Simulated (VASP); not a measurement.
The system is Be5Au.

```
Be Au
1.0
     0.00000    3.04850    3.04850
     3.04850    0.00000    3.04850
     3.04850    3.04850    0.00000
Be Au
5 1
Direct
  0.62500 0.62500 0.62500
  0.12500 0.62500 0.62500
  0.62500 0.62500 0.12500
  0.62500 0.12500 0.62500
  0.25000 0.25000 0.25000
  0.00000 0.00000 0.00000
```

| Property | Result |
| --- | --- |
| Program | VASP 6.6.1 |
| Task | relaxation of cell and atoms |
| Functional | LDA |
| Potentials or basis | VASP PAW LDA potentials, release 64 (Be, Au) |
| Cutoff | 600 eV |
| k mesh | 5 × 5 × 5 |
| Occupations | fermi-dirac, width 0.05 eV |
| Spin | no spin polarisation |

At the start: pressure -5.7 GPa; volume 9.44 Å³/atom.

Task: How do energy, volume and symmetry change on relaxing?

Result: Over 5 steps the energy falls by 6.9 meV/atom and the volume is 9.07 Å³/atom (-3.9 %); space group F-43m (No. 216, to 0.1 Å) before and after.

Step by step:
| step | energy change (eV) | largest force (eV/Å) | pressure (GPa) | volume (Å³) |
| --- | --- | --- | --- | --- |
| 1 | 0.0000 | 0.0181 | -5.74 | 56.66 |
| 2 | -0.0388 | 0.0238 | 1.47 | 53.93 |
| 3 | -0.0411 | 0.0227 | 0.00 | 54.43 |
| 4 | -0.0411 | 0.0228 | 0.13 | 54.39 |
| 5 | -0.0412 | 0.0021 | -0.03 | 54.45 |

Final structure:
```yaml
crystal:
  lattice:
    - [0.00000, 3.00829, 3.00829]
    - [3.00829, 0.00000, 3.00829]
    - [3.00829, 3.00829, 0.00000]
  atoms:
    - { symbol: Be, position: [0.62483, 0.62483, 0.62483] }
    - { symbol: Be, position: [0.12551, 0.62483, 0.62483] }
    - { symbol: Be, position: [0.62483, 0.62483, 0.12551] }
    - { symbol: Be, position: [0.62483, 0.12551, 0.62483] }
    - { symbol: Be, position: [0.25000, 0.25000, 0.25000] }
    - { symbol: Au, position: [0.00000, 0.00000, 0.00000] }
```

Run time: the LDA cell relaxation behind this (6 atoms in its input) took 46 s on one MPI rank of Intel Xeon 8481C. Command: `mpirun -np 1 vasp_std > vasp.out`. The host was shared, so the time is rough.
